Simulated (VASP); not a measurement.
# GaN (P1) in VASP: single point with r2SCAN

Aim: the single point of GaN with r2SCAN.

All numbers are computed with VASP 6.6.1; they aren't measurements. Logs are shortened: lines on timing, memory, paths and dates and some standing lists are left out, and cuts for length are marked.

**1. The cell of the first run**

The typed cell holds 8 atoms: a = 4.513 Å, b = 4.442 Å, c = 3.992 Å, α = 92.87°, β = 93.98°, γ = 86.52°.

**2. Single point, r2SCAN (atoms moved at random and the cell strained at random)**

The input, POSCAR:

```
GaN
1.0
    4.5087646146     -0.1344680098      0.1454310270
    0.1344680098     -4.4387047563      0.1030130704
   -0.1454310270      0.1030130704     -3.9879499381
Ga N
4 4
Direct
   -0.0062385047     -0.0044704860      0.0009485276
    0.5127095139      0.4917684255      0.0249518233
    0.4990954627      0.0043516919      0.5003672462
   -0.0040272505      0.4944205552      0.4743621438
    0.7605558672      0.7406515910      0.7359680686
    0.2523451356      0.2594950797      0.7493163707
    0.2457686101      0.7504642582      0.2449586105
    0.7397911657      0.2633188846      0.2691272093
```

The input, INCAR.step1:

```
  PREC = Accurate
  ENCUT = 520
  ISMEAR = 0
  SIGMA = 0.05
  LREAL = F
  LASPH = T
  NELM = 60
  NBANDS = 46
  GGA = PE
  ALGO = Normal
  EDIFF = 1E-4
  LWAVE = T
  LCHARG = F
```

The input, INCAR.step2:

```
  PREC = Accurate
  ENCUT = 520
  EDIFF = 1E-6
  ISMEAR = 0
  SIGMA = 0.05
  LREAL = F
  LASPH = T
  NELM = 60
  ALGO = Normal
  ISIF = 2
  LWAVE = F
  LCHARG = F
  METAGGA = R2SCAN
  LMIXTAU = T
  NBANDS = 46
  ISTART = 1
```

The input, KPOINTS:

```
regular mesh
0
Gamma
  6 6 6
```

Potentials or basis: VASP PAW PBE potentials, release 64 (Ga_d, N).

The run is started by

```bash
$ cat potpaw_PBE.64/Ga_d/POTCAR potpaw_PBE.64/N/POTCAR > POTCAR
$ cp INCAR.step1 INCAR
$ mpirun -np 1 vasp_std > vasp.out
$ cp INCAR.step2 INCAR
$ mpirun -np 1 vasp_std > vasp.out
```

OUTCAR:

```text
PREC = Accurate
   ENCUT = 520
   EDIFF = 1E-6
   ISMEAR = 0
   LREAL = F
   LASPH = T
   NELM = 60
   ISIF = 2
   METAGGA = R2SCAN
   ISTART = 1

 ion  position               nearest neighbor table
   1  0.994  0.996  0.001-   7 1.80   5 1.84   8 1.94   6 2.05   4 2.84   3 2.89
   2  0.513  0.492  0.025-   8 1.69   7 1.85   6 1.87   5 2.06   4 2.73   3 2.89
   3  0.499  0.004  0.500-   6 1.84   5 1.85   7 1.87   8 1.94   2 2.89   1 2.89
   4  0.996  0.494  0.474-   8 1.73   5 1.82   6 1.85   7 1.95   2 2.73   1 2.84
   5  0.761  0.741  0.736-   4 1.82   1 1.84   3 1.85   2 2.06
   6  0.252  0.259  0.749-   3 1.84   4 1.85   2 1.87   1 2.05
   7  0.246  0.750  0.245-   1 1.80   2 1.85   3 1.87   4 1.95
   8  0.740  0.263  0.269-   2 1.69   4 1.73   1 1.94   3 1.94

  LATTYP: Found a triclinic cell.
 ALAT       =     3.9919301829
 B/A-ratio  =     1.4583432249
 C/A-ratio  =     1.1305591354
 COS(alpha) =     0.0011954296
 COS(beta)  =     0.0693569954
 COS(gamma) =     0.6475154498

  Lattice vectors:

 A1 = (  -0.1454310270,   0.1030130704,  -3.9879499381)
 A2 = (  -0.0109630172,  -4.3356916859,  -3.8849368677)
 A3 = (  -4.5087646146,   0.1344680098,  -0.1454310270)

Analysis of symmetry for initial positions (statically):
=====================================================================
 Subroutine PRICEL returns:
 Original cell was already a primitive cell.

 Routine SETGRP: Setting up the symmetry group for a
 triclinic supercell.

 Subroutine GETGRP returns: Found  1 space group operations
 (whereof  1 operations were pure point group operations)
 out of a pool of  2 trial point group operations.

The static configuration has the point symmetry C_1 .

Analysis of symmetry for dynamics (positions and initial velocities):
=====================================================================
 Subroutine PRICEL returns:
 Original cell was already a primitive cell.

 Routine SETGRP: Setting up the symmetry group for a
 triclinic supercell.

 Subroutine GETGRP returns: Found  1 space group operations
 (whereof  1 operations were pure point group operations)
 out of a pool of  2 trial point group operations.

The dynamic configuration has the point symmetry C_1 .

 Subroutine INISYM returns: Found  1 space group operations
 (whereof  1 operations are pure point group operations),
 and found     1 'primitive' translations

----------------------------------------------------------------------------------------

                                     Primitive cell

  volume of cell :      79.6013

  direct lattice vectors                    reciprocal lattice vectors
     4.508764615 -0.134468010  0.145431027     0.222241504  0.006548513 -0.007935463
     0.134468010 -4.438704756  0.103013070    -0.006548513 -0.225619044 -0.005589176
    -0.145431027  0.103013070 -3.987949938     0.007935463 -0.005589176 -0.251189166

  length of vectors
     4.513113136  4.441935755  3.991930183     0.222479528  0.225783248  0.251376625

  position of ions in fractional coordinates (direct lattice)
     0.993761495  0.995529514  0.000948528
     0.512709514  0.491768425  0.024951823
     0.499095463  0.004351692  0.500367246
     0.995972749  0.494420555  0.474362144
     0.760555867  0.740651591  0.735968069
     0.252345136  0.259495080  0.749316371
     0.245768610  0.750464258  0.244958610
     0.739791166  0.263318885  0.269127209

  ion indices of the primitive-cell ions
   primitive index   ion index
                 1           1
                 2           2
                 3           3
                 4           4
                 5           5
                 6           6
                 7           7
                 8           8

----------------------------------------------------------------------------------------

 KPOINTS: regular mesh

Automatic generation of k-mesh.
 Grid dimensions read from file:
 generate k-points for:    6    6    6

 Generating k-lattice:

  Cartesian coordinates                     Fractional coordinates (reciprocal lattice)
     0.037040251  0.001091419 -0.001322577     0.166666667  0.000000000  0.000000000
    -0.001091419 -0.037603174 -0.000931529     0.000000000  0.166666667 -0.000000000
     0.001322577 -0.000931529 -0.041864861     0.000000000 -0.000000000  0.166666667

  Length of vectors
     0.037079921  0.037630541  0.041896104

  Shift w.r.t. Gamma in fractional coordinates (k-lattice)
     0.000000000  0.000000000  0.000000000

 Subroutine IBZKPT returns following result:
 ===========================================

 Found    112 irreducible k-points:

 Following reciprocal coordinates:
            Coordinates               Weight
  0.000000  0.000000  0.000000      1.000000
  0.166667  0.000000  0.000000      2.000000
  0.333333 -0.000000  0.000000      2.000000
  0.500000  0.000000  0.000000      1.000000
  0.000000  0.166667 -0.000000      2.000000
  0.166667  0.166667  0.000000      2.000000
[... 16 lines left out ...]
  0.333333  0.000000  0.166667      2.000000
  0.500000  0.000000  0.166667      2.000000
 [... further k-points ...]
   k-points           NKPTS =    112   k-points in BZ     NKDIM =    112   number of bands    NBANDS=     46
   number of dos      NEDOS =    301   number of ions     NIONS =      8
   total plane-waves  NPLWV =  38880
   dimension x,y,z NGX =    36 NGY =   36 NGZ =   30
   dimension x,y,z NGXF=    72 NGYF=   72 NGZF=   60
   ions per type =               4   4
   NGX,Y,Z   is equivalent  to a cutoff of  13.26, 13.47, 12.49 a.u.
   NGXF,Y,Z  is equivalent  to a cutoff of  26.52, 26.95, 24.99 a.u.
 SYSTEM =  unknown system
   PREC   = accura    normal or accurate (medium, high low for compatibility)
   ISTART =      1    job   : 0-new  1-cont  2-samecut
   ICHARG =      0    charge: 1-file 2-atom 10-const
   ISPIN  =      1    spin polarized calculation?
   LNONCOLLINEAR =      F non collinear calculations
   LSORBIT =      F    spin-orbit coupling
   LASPH  =      T    aspherical Exc in radial PAW
   ENCUT  =  520.0 eV  38.22 Ry    6.18 a.u.   8.39  8.26  7.42*2*pi/ulx,y,z
   NELM   =     60;   NELMIN=  2; NELMDL=  0     # of ELM steps
   EDIFF  = 0.1E-05   stopping-criterion for ELM
   LREAL  =      F    real-space projection
   EDIFFG = 0.1E-04   stopping-criterion for IOM
   NSW    =      0    number of steps for IOM
   IBRION =     -1    ionic relax: 0-MD 1-quasi-New 2-CG
   NFREE  =      0    steps in history (QN), initial steepest desc. (CG)
   ISIF   =      2    stress and relaxation
   ISYM   =      2    0-nonsym 1-usesym 2-fastsym
   POTIM  = 0.5000    time-step for ionic-motion
   TEBEG  =    0.0;   TEEND  =   0.0 temperature during run
   PSTRESS=    0.0 pullay stress
   NELECT =      72.0000    total number of electrons
   NUPDOWN=      -1.0000    fix difference up-down
   EMIN   =  10.00;   EMAX   =-10.00  energy-range for DOS
   EFERMI =   0.00;   METHOD = LEGACY
   ISMEAR =     0;   SIGMA  =   0.05  broadening in eV -4-tet -1-fermi 0-gaus
   EFERMI_NEDOS =   21; number of points for ismear=-14 and -15
   IALGO  =     38    algorithm
   IMIX   =      4    mixing-type and parameters
     AMIX     =   0.40;   BMIX     =  1.00
     AMIX_MAG =   1.60;   BMIX_MAG =  1.00
  volume/ion in A,a.u.               =       9.95        67.15
  Fermi-wavevector in a.u.,A,eV,Ry     =   1.583236  2.991881 34.104839  2.506635
  Thomas-Fermi vector in A             =   2.683037
   LORBIT       =      0    0 simple, 1 ext, 2 COOP (PROOUT), +10 PAW based schemes
   METAGGA = R2SCAN    functional components
   LHFCALC =     F    Hartree Fock is set to
   AEXX    =    0.0000 exact exchange contribution
   IVDW    =     0    specifies the selected vdW correction
   LEPSILON=     F    determine dielectric tensor
   LRPA    =     F    only Hartree local field effects (RPA)
 non-spin polarized calculation
 Gauss-broadening in eV      SIGMA  =   0.05
  energy-cutoff  :      520.00
  volume of cell :       79.60
 maximum number of plane-waves:      2169
 NGX is ok and might be reduce to    36
   NGX = 17   NGY = 17   NGZ = 15

 number of electron      72.0000016 magnetization

 Free energy of the ion-electron system (eV)
  ---------------------------------------------------
  ext. energy  EPLUGINS =         0.00000000
  ---------------------------------------------------
  free energy    TOTEN  =       -84.61615752 eV

  energy without entropy =      -84.61615752  energy(sigma->0) =      -84.61615752

 E-fermi :   7.3347     XC(G=0): -13.4861

 val. band max:        7.0558126766   @ k =   0.0000   0.0000   0.0000
 cond. band min:       9.2749822593   @ k =   0.0000   0.0000   0.0000
 fundamental gap:      2.2191695827
 Fermi energy:         7.3347221661

 k-point     1 :       0.0000    0.0000    0.0000
  band No.  band energies     occupation
      1     -11.6249      2.00000
      2     -10.1022      2.00000
      3      -9.5852      2.00000
      4      -9.3892      2.00000
      5      -7.5433      2.00000
      6      -7.4884      2.00000
[... 38 lines left out ...]
     45      19.0472      0.00000
     46      19.4506      0.00000

 k-point     2 :       0.1667    0.0000    0.0000
  band No.  band energies     occupation
      1     -11.5207      2.00000
      2     -10.1251      2.00000
      3      -9.6085      2.00000
      4      -9.4064      2.00000
      5      -7.5303      2.00000
      6      -7.4638      2.00000
[... 38 lines left out ...]
     45      18.7152      0.00000
     46      19.2749      0.00000

 k-point     3 :       0.3333   -0.0000    0.0000
  band No.  band energies     occupation
      1     -11.2600      2.00000
      2     -10.2128      2.00000
      3      -9.6787      2.00000
      4      -9.4313      2.00000
      5      -7.4806      2.00000
      6      -7.3959      2.00000
[... 38 lines left out ...]
     45      17.8891      0.00000
     46      18.7300      0.00000

 k-point     4 :       0.5000    0.0000    0.0000
  band No.  band energies     occupation
      1     -11.0757      2.00000
      2     -10.3091      2.00000
      3      -9.7231      2.00000
      4      -9.4391      2.00000
      5      -7.4119      2.00000
      6      -7.3506      2.00000
[... 920 lines left out ...]
     45      18.3280      0.00000
     46      18.9318      0.00000

 k-point    23 :       0.3333    0.0000    0.1667
  band No.  band energies     occupation
      1     -11.1485      2.00000
      2     -10.1853      2.00000
      3      -9.7111      2.00000
      4      -9.4480      2.00000
      5      -7.4356      2.00000
      6      -7.3818      2.00000
[... 38 lines left out ...]
     45      18.0300      0.00000
     46      18.4105      0.00000

 k-point    24 :       0.5000    0.0000    0.1667
  band No.  band energies     occupation
      1     -11.0278      2.00000
      2     -10.2424      2.00000
      3      -9.7351      2.00000
      4      -9.4661      2.00000
      5      -7.4048      2.00000
      6      -7.3588      2.00000
[... 38 lines left out ...]
     45      17.2412      0.00000
     46      17.7199      0.00000

 [... further k-points ...]
[... 5 lines left out ...]
  --------------------------------------------------------------------------------------
  -------------------------------------------------------------------------------------
  Total       19.1452814     20.0257124     22.1332281      7.4948189      5.2315903    -12.1402533
  in kB      385.3469959    403.0678879    445.4869478    150.8521027    105.2989276   -244.3531675
  external PRESSURE =     411.3006106 kB  Pullay stress =       0.0000000 kB

 VOLUME and BASIS-vectors are now :
 -----------------------------------------------------------------------------
  energy-cutoff  :      520.00
  volume of cell :       79.60
      direct lattice vectors                 reciprocal lattice vectors
     4.508764615 -0.134468010  0.145431027     0.222241504  0.006548513 -0.007935463
     0.134468010 -4.438704756  0.103013070    -0.006548513 -0.225619044 -0.005589176
    -0.145431027  0.103013070 -3.987949938     0.007935463 -0.005589176 -0.251189166

 POSITION                                       TOTAL-FORCE (eV/Angst)
 -----------------------------------------------------------------------------------
      4.61437     -4.55239      0.24329         0.377955     -1.732232      1.262993
      2.37418     -2.24919      0.02572        -2.369949     -3.235807      4.281669
      2.17812     -0.03488     -1.92241         0.015203      0.125580     -0.142042
      4.48810     -2.27965     -1.69596         3.349893     -2.139057     -1.670071
      3.42173     -3.31399     -2.74810        -1.690143     -0.193127     -1.597101
      1.06368     -1.10857     -2.92481        -0.736007      1.085969     -1.071201
      1.17340     -3.33890     -0.86383         0.255735      0.575641     -1.055868
      3.33181     -1.24055     -0.93855         0.797313      5.513032     -0.008379
 -----------------------------------------------------------------------------------
    total drift:                               -0.022929     -0.008330      0.009940

  FREE ENERGIE OF THE ION-ELECTRON SYSTEM (eV)
  ---------------------------------------------------
  free  energy   TOTEN  =       -84.6161575206 eV

  energy  without entropy=      -84.6161575206  energy(sigma->0) =      -84.61615752
```

Wall time 23 min (1 thread of Intel Xeon 8259CL, shared host); peak memory 0.41 GiB.

Results:

```
Free energy            : -84.6162 eV
Pressure               : 41.1 GPa
Largest force          : 5.867 eV/Å
Band gap on the k mesh : 2.22 eV
```

Forces on the atoms (eV/Å):
```
Ga   0.378 -1.732  1.263
Ga  -2.370 -3.236  4.282
Ga   0.015  0.126 -0.142
Ga   3.350 -2.139 -1.670
N   -1.690 -0.193 -1.597
N   -0.736  1.086 -1.071
N    0.256  0.576 -1.056
N    0.797  5.513 -0.008
```

Levels at points of the mesh, in eV from the valence-band top:
```csv
k point,band 32,band 33,band 34,band 35,band 36,band 37,band 38,band 39,band 40,band 41
"(0.00, 0.00, 0.00)",-2.90,-2.78,-0.74,-0.42,0.00,2.22,2.91,3.23,4.30,6.33
"(0.50, 0.00, 0.00)",-3.99,-2.34,-2.07,-1.69,-1.37,4.68,4.87,5.98,6.46,8.41
"(0.00, 0.50, 0.00)",-3.83,-2.45,-2.27,-1.70,-1.40,4.66,4.86,6.09,6.57,8.77
"(0.50, 0.50, 0.00)",-3.31,-2.67,-2.16,-1.88,-1.68,6.32,6.58,6.85,7.06,7.23
"(0.00, 0.00, 0.50)",-3.58,-3.21,-2.56,-2.45,-1.94,5.13,5.55,6.92,7.45,7.69
"(0.50, 0.00, 0.50)",-3.93,-1.72,-1.60,-1.37,-1.06,6.54,6.82,7.45,7.76,8.28
"(0.00, 0.50, 0.50)",-4.08,-1.71,-1.36,-1.28,-0.93,6.71,7.04,7.37,7.67,8.18
"(0.50, 0.50, 0.50)",-1.47,-1.35,-1.32,-1.10,-0.60,4.63,4.96,5.31,6.18,9.01
```

Caveat: the cell differs from its parent crystal (atoms moved at random and the cell strained at random); the stress differs along the axes, from 39 to 45 GPa; the PAW data sets were made with another functional, which shifts forces and pressure a little.
